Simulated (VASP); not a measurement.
Set up this calculation in VASP 6.6.1, as the native input.

* Task: single point
* Functional: PBE
* Potentials or basis: VASP PAW PBE potentials, release 64 (Ho_3, S), 4f in core
* Cutoff: 500 eV
* k mesh: 4 × 4 × 3
* Occupations: gaussian, width 0.2 eV
* Spin: no spin polarisation
* Dipole correction: no
* Further INCAR settings: ALGO = Normal; EDIFF = 1e-06; NBANDS = 29

The structure of Ho4S lies in POSCAR:

```
Ho4S
1.0
    6.4328273157     -0.0000000036      0.0000000000
   -3.2164136547      5.5709918753      0.0000000000
    0.0000000000      0.0000000000      5.1167832082
Ho S
4 1
Direct
    0.5059191232      0.4940808768      0.2298315391
    0.5059191232      0.0118382464      0.2298315391
    0.9881617536      0.4940808768      0.2298315391
    0.3333333333      0.6666666667      0.7299032259
    0.6666666667      0.3333333333      0.7300114267
```

The cell was generated, and may not be a known phase.

The input as run:

INCAR

```
SYSTEM = Ho4S
PREC = Accurate ; ENCUT = 500
EDIFF = 1E-6 ; ISMEAR = 0
SIGMA = 0.2 ; LREAL = .FALSE.
LASPH = .TRUE. ; NELM = 200
ALGO = Normal ; ISIF = 2
LWAVE = .FALSE. ; LCHARG = .TRUE.
GGA = PE ; LELF = .TRUE.
LVHAR = .TRUE. ; NBANDS = 29
GGA_COMPAT = .FALSE. ; LMAXMIX = 6
```

KPOINTS

```
Automatic mesh
0
G
  4 4 3
  0 0 0
```

Potentials or basis: VASP PAW PBE potentials, release 64 (Ho_3, S), 4f in core.

Launch:

```bash
$ cat potpaw_PBE.64/Ho_3/POTCAR potpaw_PBE.64/S/POTCAR > POTCAR
$ mpirun -np 1 vasp_std > vasp.out
```

Results of the run:

```json
{
 "Pressure": "0.5 GPa",
 "Largest force": "0.003 eV/Å",
 "Band gap on the k mesh": "zero (bands 21 and 22 overlap by 0.31 eV)"
}
```

Caveat: the k points lie up to 0.41 Å⁻¹ apart; spin-orbit coupling is left out, which moves the levels of the heavy elements; the 4f electrons are frozen in the core, so they carry no moment and show no levels; the run has no spin polarisation.

Wall time 79 s on 1 thread of Intel(R) Xeon(R) Platinum 8175M CPU @ 2.50GHz (Skylake/Cascade Lake), on a shared host, peak memory 0.29 GiB.
